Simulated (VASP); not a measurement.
Here is a VASP 6.6.1 calculation.

The input INCAR:

```
SYSTEM = ThB
PREC     = Accurate       ! precision mode
ENCUT    = 520            ! plane-wave cutoff, eV
EDIFF    = 1E-7           ! SCF threshold, eV
ISMEAR   = 0              ! smearing method
SIGMA    = 0.05           ! smearing width, eV
LREAL    = .FALSE.        ! projectors in reciprocal space
LASPH    = .TRUE.         ! aspherical terms in the spheres
NELM     = 100            ! most SCF steps
ALGO     = Normal         ! electronic algorithm
ISIF     = 2              ! what is computed and relaxed
LWAVE    = .FALSE.        ! write WAVECAR
LCHARG   = .FALSE.        ! write CHGCAR
GGA      = CA             ! functional
NBANDS   = 23             ! bands
```

Contents of KPOINTS:

```
Automatic mesh
0
G
  10 10 10
  0 0 0
```

Contents of POSCAR:

```
ThB
1.0
    1.8237194170     -6.5801400346      0.0000000000
    1.8237194170      6.5801400346      0.0000000000
    0.0000000000      0.0000000000      3.1997194226
Th B
2 2
Direct
    0.8756215442      0.1243784558      0.2500000000
    0.1243784558      0.8756215442      0.7500000000
    0.5260066413      0.4739933587      0.2500000000
    0.4739933587      0.5260066413      0.7500000000
```

Potentials or basis: VASP PAW LDA potentials, release 64 (Th, B).

Launch:

```bash
$ cat potpaw_LDA.64/Th/POTCAR potpaw_LDA.64/B/POTCAR > POTCAR
$ mpirun -np 1 vasp_std > vasp.out
```

Question: What does it give for the largest force?

Answer: 0.025 eV/Å.

Question: Predict the band gap on the k mesh.

Answer: Zero (bands 15 and 16 overlap by 1.96 eV).

Question: What does it give for the pressure?

Answer: 0.1 GPa.

Forces on the atoms (eV/Å):
```
Th   0.000  0.025  0.000
Th   0.000 -0.025  0.000
B    0.000 -0.003  0.000
B    0.000  0.003  0.000
```

Caveat: spin-orbit coupling is left out, which moves the levels of the heavy elements.

Run time: the LDA single point behind this (4 atoms in its input) needed 6.1 min of wall time on one MPI rank of AMD EPYC 9R45 (Zen 5). The host was shared, so the time is rough.
